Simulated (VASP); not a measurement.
# P (Pm-3m) in VASP: notebook

P is run at these levels: PBEsol; tasks: single point.

All numbers are computed with VASP 6.6.1; they aren't measurements. Logs are shortened: lines on timing, memory, paths and dates and some standing lists are left out, and cuts for length are marked.

**1. The cell of the first run**

Symmetry: Pm-3m, No. 221, cubic system. Conventional cell: a = 2.372 Å, b = 2.372 Å, c = 2.372 Å, α = 90.00°, β = 90.00°, γ = 90.00°. P (site symmetry m-3m) has 6 P at 2.37 Å within 3.1 Å.

This isn't the form of P at room conditions, which is orthorhombic.

**2. Single point, PBEsol (13.35 Å³/atom)**

Input file INCAR:

```
PREC     = Accurate       # precision mode
ENCUT    = 520            # plane-wave cutoff, eV
EDIFF    = 1E-6           # SCF threshold, eV
ISMEAR   = 0              # smearing method
SIGMA    = 0.1            # smearing width, eV
LREAL    = False          # projectors in reciprocal space
LASPH    = True           # aspherical terms in the spheres
NELM     = 100            # most SCF steps
ALGO     = Normal         # electronic algorithm
ISIF     = 2              # what is computed and relaxed
LWAVE    = False          # write WAVECAR
LCHARG   = True           # write CHGCAR
GGA      = PS             # functional
LELF     = True           # ELF
LVHAR    = True         
NBANDS   = 8              # bands
```

Input file KPOINTS:

```
regular mesh
0
Gamma
  18 18 18
```

Input file POSCAR:

```
P
1.0
    2.3721709302      0.0000000000      0.0000000000
    0.0000000000      2.3721709302      0.0000000000
    0.0000000000      0.0000000000      2.3721926745
P
1
Direct
    0.0000000000      0.0000000000      0.0000000000
```

Potentials or basis: VASP PAW PBE potentials, release 64 (P).

Command:

```
cat potpaw_PBE.64/P/POTCAR > POTCAR
mpirun -np 1 vasp_std > vasp.out
```

OUTCAR:

```text
PREC = Accurate
   ENCUT = 520
   EDIFF = 1E-6
   ISMEAR = 0
   LREAL = False
   LASPH = True
   NELM = 100
   ISIF = 2
   GGA = PS

 ion  position               nearest neighbor table
   1  0.000  0.000  0.000-

  LATTYP: Found a simple cubic cell.
 ALAT       =     2.3721709302

  Lattice vectors:

 A1 = (   2.3721709302,   0.0000000000,   0.0000000000)
 A2 = (   0.0000000000,   2.3721709302,   0.0000000000)
 A3 = (   0.0000000000,   0.0000000000,   2.3721926745)

Analysis of symmetry for initial positions (statically):
=====================================================================
 Subroutine PRICEL returns:
 Original cell was already a primitive cell.

 Routine SETGRP: Setting up the symmetry group for a
 simple cubic supercell.

 Subroutine GETGRP returns: Found 48 space group operations
 (whereof 48 operations were pure point group operations)
 out of a pool of 48 trial point group operations.

The static configuration has the point symmetry O_h .

Analysis of symmetry for dynamics (positions and initial velocities):
=====================================================================
 Subroutine PRICEL returns:
 Original cell was already a primitive cell.

 Routine SETGRP: Setting up the symmetry group for a
 simple cubic supercell.

 Subroutine GETGRP returns: Found 48 space group operations
 (whereof 48 operations were pure point group operations)
 out of a pool of 48 trial point group operations.

The dynamic configuration has the point symmetry O_h .

 Subroutine INISYM returns: Found 48 space group operations
 (whereof 48 operations are pure point group operations),
 and found     1 'primitive' translations

----------------------------------------------------------------------------------------

                                     Primitive cell

  volume of cell :      13.3488

  direct lattice vectors                    reciprocal lattice vectors
     2.372170930  0.000000000  0.000000000     0.421554782  0.000000000  0.000000000
     0.000000000  2.372170930  0.000000000     0.000000000  0.421554782  0.000000000
     0.000000000  0.000000000  2.372192674     0.000000000  0.000000000  0.421550918

  length of vectors
     2.372170930  2.372170930  2.372192674     0.421554782  0.421554782  0.421550918

  position of ions in fractional coordinates (direct lattice)
     0.000000000  0.000000000  0.000000000

  ion indices of the primitive-cell ions
   primitive index   ion index
                 1           1

----------------------------------------------------------------------------------------

 KPOINTS: regular mesh

Automatic generation of k-mesh.
 Grid dimensions read from file:
 generate k-points for:   18   18   18

 Generating k-lattice:

  Cartesian coordinates                     Fractional coordinates (reciprocal lattice)
     0.023419710  0.000000000  0.000000000     0.055555556  0.000000000  0.000000000
     0.000000000  0.023419710  0.000000000     0.000000000  0.055555556  0.000000000
     0.000000000  0.000000000  0.023419495     0.000000000  0.000000000  0.055555556

  Length of vectors
     0.023419710  0.023419710  0.023419495

  Shift w.r.t. Gamma in fractional coordinates (k-lattice)
     0.000000000  0.000000000  0.000000000

 Subroutine IBZKPT returns following result:
 ===========================================

 Found    220 irreducible k-points:

 Following reciprocal coordinates:
            Coordinates               Weight
  0.000000  0.000000  0.000000      1.000000
  0.055556  0.000000  0.000000      6.000000
  0.111111  0.000000  0.000000      6.000000
  0.166667  0.000000  0.000000      6.000000
  0.222222  0.000000  0.000000      6.000000
  0.277778  0.000000  0.000000      6.000000
[... 16 lines left out ...]
  0.277778  0.111111  0.000000     24.000000
  0.333333  0.111111  0.000000     24.000000
 [... further k-points ...]
   k-points           NKPTS =    220   k-points in BZ     NKDIM =    220   number of bands    NBANDS=      8
   number of dos      NEDOS =    301   number of ions     NIONS =      1
   total plane-waves  NPLWV =   5832
   dimension x,y,z NGX =    18 NGY =   18 NGZ =   18
   dimension x,y,z NGXF=    36 NGYF=   36 NGZF=   36
   ions per type =               1
   NGX,Y,Z   is equivalent  to a cutoff of  12.61, 12.61, 12.61 a.u.
   NGXF,Y,Z  is equivalent  to a cutoff of  25.23, 25.23, 25.23 a.u.
 SYSTEM =  unknown system
   PREC   = accura    normal or accurate (medium, high low for compatibility)
   ISTART =      0    job   : 0-new  1-cont  2-samecut
   ICHARG =      2    charge: 1-file 2-atom 10-const
   ISPIN  =      1    spin polarized calculation?
   LNONCOLLINEAR =      F non collinear calculations
   LSORBIT =      F    spin-orbit coupling
   LASPH  =      T    aspherical Exc in radial PAW
   ENCUT  =  520.0 eV  38.22 Ry    6.18 a.u.   4.41  4.41  4.41*2*pi/ulx,y,z
   NELM   =    100;   NELMIN=  2; NELMDL= -5     # of ELM steps
   EDIFF  = 0.1E-05   stopping-criterion for ELM
   LREAL  =      F    real-space projection
   EDIFFG = 0.1E-04   stopping-criterion for IOM
   NSW    =      0    number of steps for IOM
   IBRION =     -1    ionic relax: 0-MD 1-quasi-New 2-CG
   NFREE  =      0    steps in history (QN), initial steepest desc. (CG)
   ISIF   =      2    stress and relaxation
   ISYM   =      2    0-nonsym 1-usesym 2-fastsym
   POTIM  = 0.5000    time-step for ionic-motion
   TEBEG  =    0.0;   TEEND  =   0.0 temperature during run
   PSTRESS=    0.0 pullay stress
   NELECT =       5.0000    total number of electrons
   NUPDOWN=      -1.0000    fix difference up-down
   EMIN   =  10.00;   EMAX   =-10.00  energy-range for DOS
   EFERMI =   0.00;   METHOD = LEGACY
   ISMEAR =     0;   SIGMA  =   0.10  broadening in eV -4-tet -1-fermi 0-gaus
   EFERMI_NEDOS =   21; number of points for ismear=-14 and -15
   IALGO  =     38    algorithm
   IMIX   =      4    mixing-type and parameters
     AMIX     =   0.40;   BMIX     =  1.00
     AMIX_MAG =   1.60;   BMIX_MAG =  1.00
  volume/ion in A,a.u.               =      13.35        90.08
  Fermi-wavevector in a.u.,A,eV,Ry     =   1.180097  2.230059 18.947851  1.392628
  Thomas-Fermi vector in A             =   2.316395
   LORBIT       =      0    0 simple, 1 ext, 2 COOP (PROOUT), +10 PAW based schemes
   GGA     = PS    functional components
   LHFCALC =     F    Hartree Fock is set to
   AEXX    =    0.0000 exact exchange contribution
   IVDW    =     0    specifies the selected vdW correction
   LEPSILON=     F    determine dielectric tensor
   LRPA    =     F    only Hartree local field effects (RPA)
 non-spin polarized calculation
 Gauss-broadening in eV      SIGMA  =   0.10
  energy-cutoff  :      520.00
  volume of cell :       13.35
 maximum number of plane-waves:       380
 NGX is ok and might be reduce to    18

 number of electron       4.9999995 magnetization

 Free energy of the ion-electron system (eV)
  ---------------------------------------------------
  ext. energy  EPLUGINS =         0.00000000
  ---------------------------------------------------
  free energy    TOTEN  =        -5.74335637 eV

  energy without entropy =       -5.74177437  energy(sigma->0) =       -5.74256537

 E-fermi :  10.7928     XC(G=0): -11.7571

 val. band max:       10.7872524405   @ k =   0.5000   0.2778   0.1111
 cond. band min:      10.8261514457   @ k =   0.1667   0.1111   0.1111
 fundamental gap:      0.0388990052
 Fermi energy:        10.7928464353

 k-point     1 :       0.0000    0.0000    0.0000
  band No.  band energies     occupation
      1      -6.5579      2.00000
      2      16.3695      0.00000
      3      16.3699      0.00000
      4      16.3699      0.00000
      5      17.5888      0.00000
      6      17.5888      0.00000
      7      26.0192      0.00000
      8      36.5686      0.00000

 k-point     2 :       0.0556    0.0000    0.0000
  band No.  band energies     occupation
      1      -6.4822      2.00000
      2      14.7152      0.00000
      3      16.4302      0.00000
      4      16.4306      0.00000
      5      17.6495      0.00000
      6      19.1519      0.00000
      7      26.2751      0.00000
      8      35.9734      0.00000

 k-point     3 :       0.1111    0.0000    0.0000
  band No.  band energies     occupation
      1      -6.2558      2.00000
      2      12.5821      0.00000
      3      16.6110      0.00000
      4      16.6113      0.00000
      5      17.8292      0.00000
      6      20.9599      0.00000
      7      27.0797      0.00000
      8      34.5698      0.00000

 k-point     4 :       0.1667    0.0000    0.0000
  band No.  band energies     occupation
      1      -5.8804      2.00000
      2      10.4817      1.99999
      3      16.9079      0.00000
      4      16.9083      0.00000
      5      18.1202      0.00000
      6      22.4375      0.00000
      7      28.4459      0.00000
      8      32.8732      0.00000

 k-point     5 :       0.2222    0.0000    0.0000
  band No.  band energies     occupation
      1      -5.3594      2.00000
      2       8.4680      2.00000
      3      17.3132      0.00000
      4      17.3136      0.00000
      5      18.5082      0.00000
      6      23.6126      0.00000
      7      30.1522      0.00000
      8      31.1442      0.00000
[... 177 lines left out ...]
 k-point    22 :       0.2222    0.1111    0.0000
  band No.  band energies     occupation
      1      -5.0584      2.00000
      2       8.6966      2.00000
      3      13.7957      0.00000
      4      17.5513      0.00000
      5      20.7519      0.00000
      6      25.3368      0.00000
      7      28.1050      0.00000
      8      31.2318      0.00000

 k-point    23 :       0.2778    0.1111    0.0000
  band No.  band energies     occupation
      1      -4.3993      2.00000
      2       6.8241      2.00000
      3      14.3043      0.00000
      4      18.0477      0.00000
      5      21.2644      0.00000
      6      25.6171      0.00000
      7      27.4482      0.00000
      8      29.7241      0.00000

 k-point    24 :       0.3333    0.1111    0.0000
  band No.  band energies     occupation
      1      -3.6155      2.00000
      2       5.0798      2.00000
      3      14.8920      0.00000
      4      18.6071      0.00000
      5      21.7853      0.00000
      6      24.6708      0.00000
      7      27.8857      0.00000
      8      28.2535      0.00000

 [... further k-points ...]

------------------------ aborting loop because EDIFF is reached ----------------------------------------

  FORCE on cell =-STRESS in cart. coord.  units (eV):
  Direction    XX          YY          ZZ          XY          YZ          ZX
  --------------------------------------------------------------------------------------
  -------------------------------------------------------------------------------------
  Total        0.7248495      0.7248495      0.7248628     -0.0000000      0.0000000     -0.0000000
  in kB       86.9994526     86.9994526     87.0010475     -0.0000000      0.0000000     -0.0000000
  external PRESSURE =      86.9999842 kB  Pullay stress =       0.0000000 kB

 VOLUME and BASIS-vectors are now :
 -----------------------------------------------------------------------------
  energy-cutoff  :      520.00
  volume of cell :       13.35
      direct lattice vectors                 reciprocal lattice vectors
     2.372170930  0.000000000  0.000000000     0.421554782  0.000000000  0.000000000
     0.000000000  2.372170930  0.000000000     0.000000000  0.421554782  0.000000000
     0.000000000  0.000000000  2.372192674     0.000000000  0.000000000  0.421550918

 POSITION                                       TOTAL-FORCE (eV/Angst)
 -----------------------------------------------------------------------------------
      0.00000      0.00000      0.00000         0.000000      0.000000      0.000000
 -----------------------------------------------------------------------------------
    total drift:                               -0.000000     -0.000000     -0.000000

  FREE ENERGIE OF THE ION-ELECTRON SYSTEM (eV)
  ---------------------------------------------------
  free  energy   TOTEN  =        -5.7433563672 eV

  energy  without entropy=       -5.7417743741  energy(sigma->0) =       -5.74256537
```

It took 19 s on 1 thread of Intel Xeon 8259CL, shared host; peak memory 0.12 GiB.

What came out:

```yaml
Free_energy: -5.7434 eV
Pressure: 8.7 GPa
Band_gap_on_the_k_mesh: zero (an odd number of electrons rules out a gap without spin polarisation)
```

Levels at points of the mesh, in eV from the Fermi level:
```
           k point  band 1  band 2  band 3  band 4  band 5  band 6  band 7
(0.00, 0.00, 0.00)  -17.35    5.58    5.58    5.58    6.80    6.80   15.23
(0.50, 0.00, 0.00)  -12.54   -9.41    8.79    8.79    9.59   14.82   14.82
(0.50, 0.50, 0.00)   -7.27   -5.63   -5.63    0.41   11.80   17.60   17.60
(0.50, 0.50, 0.50)   -2.18   -2.18   -2.18   -0.50    4.42    4.42    4.42
```

Caveat: the cell stands under pressure; the PAW data sets were made with another functional, which shifts forces and pressure a little; an odd number of electrons without spin polarisation forces a metal; a magnetic or distorted state may lie lower.

[end of part 1 of 2]

The gap in the log of VASP goes by the Fermi energy; the results here count the filled bands.